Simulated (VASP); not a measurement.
# GaSb3 (Pm-3m) in VASP: further runs, part 2 of 2

VASP 6.6.1. Earlier steps stand in the parts before.

### Step 3. Single point, PBE

This run uses another cell than the first one, of 26.17 Å³/atom.

Contents of INCAR:

```
SYSTEM = GaSb3
ALGO = Normal
EDIFF = 1E-6
ENCUT = 500
GGA = PE
GGA_COMPAT = .FALSE.
ISIF = 2
ISMEAR = 0
LASPH = .TRUE.
LCHARG = .FALSE.
LREAL = .FALSE.
LWAVE = .FALSE.
NBANDS = 22
NELM = 120
PREC = Accurate
SIGMA = 0.2
```

Contents of KPOINTS:

```
k-points
0
G
  4 4 4
  0 0 0
```

Contents of POSCAR:

```
GaSb3
1.0
    4.7129034700      0.0000000000      0.0000000000
    0.0000000000      4.7129034700      0.0000000000
    0.0000000000      0.0000000000      4.7129034700
Ga Sb
1 3
Direct
    0.0000000000      0.0000000000      0.0000000000
    0.0000000000      0.5000000000      0.5000000000
    0.5000000000      0.0000000000      0.5000000000
    0.5000000000      0.5000000000      0.0000000000
```

Potentials or basis: VASP PAW PBE potentials, release 64 (Ga_d, Sb).

Run with:

```bash
$ cat potpaw_PBE.64/Ga_d/POTCAR potpaw_PBE.64/Sb/POTCAR > POTCAR
$ mpirun -np 1 vasp_std > vasp.out
```

OUTCAR:

```text
SYSTEM = GaSb3
   EDIFF = 1E-6
   ENCUT = 500
   GGA = PE
   ISIF = 2
   ISMEAR = 0
   LASPH = .TRUE.
   LREAL = .FALSE.
   NELM = 120
   PREC = Accurate

 ion  position               nearest neighbor table
   1  0.000  0.000  0.000-   2 3.33   3 3.33   4 3.33   2 3.33   3 3.33   2 3.33   4 3.33   2 3.33
                             3 3.33   4 3.33   3 3.33   4 3.33
   2  0.000  0.500  0.500-   1 3.33   3 3.33   4 3.33   1 3.33   4 3.33   1 3.33   3 3.33   1 3.33
                             3 3.33   4 3.33   4 3.33   3 3.33
   3  0.500  0.000  0.500-   1 3.33   2 3.33   4 3.33   1 3.33   4 3.33   2 3.33   4 3.33   4 3.33
                             1 3.33   2 3.33   1 3.33   2 3.33
   4  0.500  0.500  0.000-   1 3.33   2 3.33   3 3.33   2 3.33   3 3.33   1 3.33   3 3.33   3 3.33
                             1 3.33   2 3.33   2 3.33   1 3.33

  LATTYP: Found a simple cubic cell.
 ALAT       =     4.7129034700

  Lattice vectors:

 A1 = (   4.7129034700,   0.0000000000,   0.0000000000)
 A2 = (   0.0000000000,   4.7129034700,   0.0000000000)
 A3 = (   0.0000000000,   0.0000000000,   4.7129034700)

Analysis of symmetry for initial positions (statically):
[... 161 lines left out ...]
  energy without entropy =      -14.41141819  energy(sigma->0) =      -14.44146093

 E-fermi :   7.3573     XC(G=0): -10.1465

 val. band max:        7.3116136444   @ k =   0.2500   0.2500   0.2500
 cond. band min:       7.3685257330   @ k =   0.5000   0.2500   0.2500
 fundamental gap:      0.0569120886
 Fermi energy:         7.3572764713

 k-point     1 :       0.0000    0.0000    0.0000
  band No.  band energies     occupation
      1      -7.5778      2.00000
      2      -7.5778      2.00000
      3      -7.5731      2.00000
      4      -7.5731      2.00000
      5      -7.5731      2.00000
      6      -4.9888      2.00000
[... 239 lines left out ...]
     21      13.2192      0.00000
     22      16.1984      0.00000

------------------------ aborting loop because EDIFF is reached ----------------------------------------

  FORCE on cell =-STRESS in cart. coord.  units (eV):
  Direction    XX          YY          ZZ          XY          YZ          ZX
  --------------------------------------------------------------------------------------
  -------------------------------------------------------------------------------------
  Total        0.1825812      0.1825812      0.1825812      0.0000000      0.0000000      0.0000000
  in kB        2.7944801      2.7944801      2.7944801      0.0000000      0.0000000      0.0000000
  external PRESSURE =       2.7944801 kB  Pullay stress =       0.0000000 kB

 VOLUME and BASIS-vectors are now :
 -----------------------------------------------------------------------------
  energy-cutoff  :      500.00
  volume of cell :      104.68
      direct lattice vectors                 reciprocal lattice vectors
     4.712903470  0.000000000  0.000000000     0.212183425  0.000000000  0.000000000
     0.000000000  4.712903470  0.000000000     0.000000000  0.212183425  0.000000000
     0.000000000  0.000000000  4.712903470     0.000000000  0.000000000  0.212183425

 POSITION                                       TOTAL-FORCE (eV/Angst)
 -----------------------------------------------------------------------------------
      0.00000      0.00000      0.00000         0.000000      0.000000      0.000000
      0.00000      2.35645      2.35645         0.000000      0.000000      0.000000
      2.35645      0.00000      2.35645         0.000000      0.000000      0.000000
      2.35645      2.35645      0.00000         0.000000      0.000000      0.000000
 -----------------------------------------------------------------------------------
    total drift:                                0.000000     -0.000000     -0.000000

  FREE ENERGIE OF THE ION-ELECTRON SYSTEM (eV)
  ---------------------------------------------------
  free  energy   TOTEN  =       -14.4715036621 eV

  energy  without entropy=      -14.4114181906  energy(sigma->0) =      -14.44146093
```

OSZICAR:

```text
N       E                     dE             d eps       ncg     rms          rms(c)
DAV:   1     0.157070721662E+03    0.15707E+03   -0.11198E+04   446   0.129E+03
DAV:   2     0.193976151149E+01   -0.15513E+03   -0.14947E+03   446   0.319E+02
DAV:   3    -0.139821433136E+02   -0.15922E+02   -0.15040E+02   538   0.825E+01
DAV:   4    -0.144937119644E+02   -0.51157E+00   -0.50882E+00   496   0.148E+01
DAV:   5    -0.145058583212E+02   -0.12146E-01   -0.12135E-01   588   0.238E+00    0.303E+00
DAV:   6    -0.144810114978E+02    0.24847E-01   -0.33404E-02   558   0.189E+00    0.171E+00
DAV:   7    -0.144715788536E+02    0.94326E-02   -0.22512E-02   594   0.975E-01    0.988E-02
DAV:   8    -0.144714899676E+02    0.88886E-04   -0.19194E-03   578   0.448E-01    0.443E-02
DAV:   9    -0.144715027146E+02   -0.12747E-04   -0.91208E-05   554   0.654E-02    0.203E-02
DAV:  10    -0.144715041901E+02   -0.14755E-05   -0.65744E-06   542   0.150E-02    0.294E-03
DAV:  11    -0.144715036621E+02    0.52808E-06   -0.11424E-06   386   0.555E-03
   1 F= -.14471504E+02 E0= -.14441461E+02  d E =-.600855E-01
```

stdout:

```text
POSCAR found type information on POSCAR GaSb
 POSCAR found :  2 types and       4 ions
 scaLAPACK will be used
 LDA part: xc-table for (Slater+PW92), standard interpolation
 POSCAR, INCAR and KPOINTS ok, starting setup
 FFT: planning ... GRIDC
 FFT: planning ... GRID_SOFT
 FFT: planning ... GRID
 WAVECAR not read
 entering main loop
```

It took 22 s on 1 thread of Intel Xeon 8481C, shared host; peak memory 0.21 GiB.

Results:

```
Free energy            : -14.4715 eV
Pressure               : 0.3 GPa
Band gap on the k mesh : zero (bands 14 and 15 overlap by 4.94 eV)
```

Levels at points of the mesh, in eV from the Fermi level:
```
           k point  band 11  band 12  band 13  band 14  band 15  band 16  band 17  band 18
(0.00, 0.00, 0.00)    -4.31    -4.28     0.81     0.81     0.81     1.77     1.77     1.77
(0.50, 0.00, 0.00)    -2.94    -2.01    -2.01    -1.02    -0.80     1.83     2.50     2.50
(0.50, 0.50, 0.00)    -1.40    -1.40    -1.29    -1.05    -1.01    -1.01     0.89     3.68
(0.50, 0.50, 0.50)    -4.98    -4.98    -4.98     3.93     3.93     4.21     4.21     4.21
```

Caveat: spin-orbit coupling is left out, which moves the levels of the heavy elements.

### Step 4. Single point, PBE

This run uses another cell than the first one, of 38.70 Å³/atom.

Contents of INCAR:

```
SYSTEM = GaSb3
ALGO = Normal
EDIFF = 1E-6
ENCUT = 500
GGA = PE
GGA_COMPAT = .False.
ISIF = 2
ISMEAR = 0
LASPH = .True.
LCHARG = .False.
LREAL = .False.
LWAVE = .False.
NBANDS = 22
NELM = 120
PREC = Accurate
SIGMA = 0.2
```

Contents of KPOINTS:

```
k-points
0
Gamma
  4 4 4
  0 0 0
```

Contents of POSCAR:

```
GaSb3
1.0
    5.3692185038      0.0000000000      0.0000000000
    0.0000000000      5.3692185038      0.0000000000
    0.0000000000      0.0000000000      5.3692185038
Ga Sb
1 3
Direct
    0.5000000000      0.5000000000      0.5000000000
    0.0000000000      0.5000000000      0.5000000000
    0.5000000000      0.0000000000      0.5000000000
    0.5000000000      0.5000000000      0.0000000000
```

Run with:

```bash
$ cat potpaw_PBE.64/Ga_d/POTCAR potpaw_PBE.64/Sb/POTCAR > POTCAR
$ mpirun -np 1 vasp_std > vasp.out
```

Wall time 37 s (1 thread of Intel Xeon 8481C, shared host); peak memory 0.25 GiB.

The run converged. Its results:

```yaml
Free_energy: -12.4440 eV
Pressure: 0.7 GPa
Band_gap_on_the_k_mesh: zero (bands 14 and 15 overlap by 1.74 eV)
```

Levels at points of the mesh, in eV from the Fermi level:
```
           k point  band 12  band 13  band 14  band 15  band 16  band 17
(0.00, 0.00, 0.00)    -2.61     0.44     0.44     0.44     0.93     0.93
(0.50, 0.00, 0.00)    -0.98    -0.69    -0.69    -0.27     0.79     0.79
(0.50, 0.50, 0.00)    -0.58    -0.58    -0.57    -0.57     1.11     2.34
(0.50, 0.50, 0.50)    -2.58     1.18     1.18     2.39     2.39     2.39
```

Caveat: spin-orbit coupling is left out, which moves the levels of the heavy elements.

### Step 5. Overview

```tsv
cell	gap on the mesh (eV)	pressure (GPa)
a = 4.723 Å, 4 atoms, atomic positions A	none	-0.1
a = 4.713 Å, 4 atoms, atomic positions A	none	0.3
a = 5.369 Å, 4 atoms, atomic positions B	none	0.7
```

Alike in all rows: task single point; level PBE; potentials or basis VASP PAW PBE potentials, release 64 (Ga_d, Sb); no spin polarisation; k mesh 4 × 4 × 4; cutoff (eV) 500; smearing gaussian 0.2 eV.

Caveats: spin-orbit coupling is left out, which moves the levels of the heavy elements.

Absolute energies hang on the potentials; compare differences alone.

The gap in the log of VASP goes by the Fermi energy; the results here count the filled bands.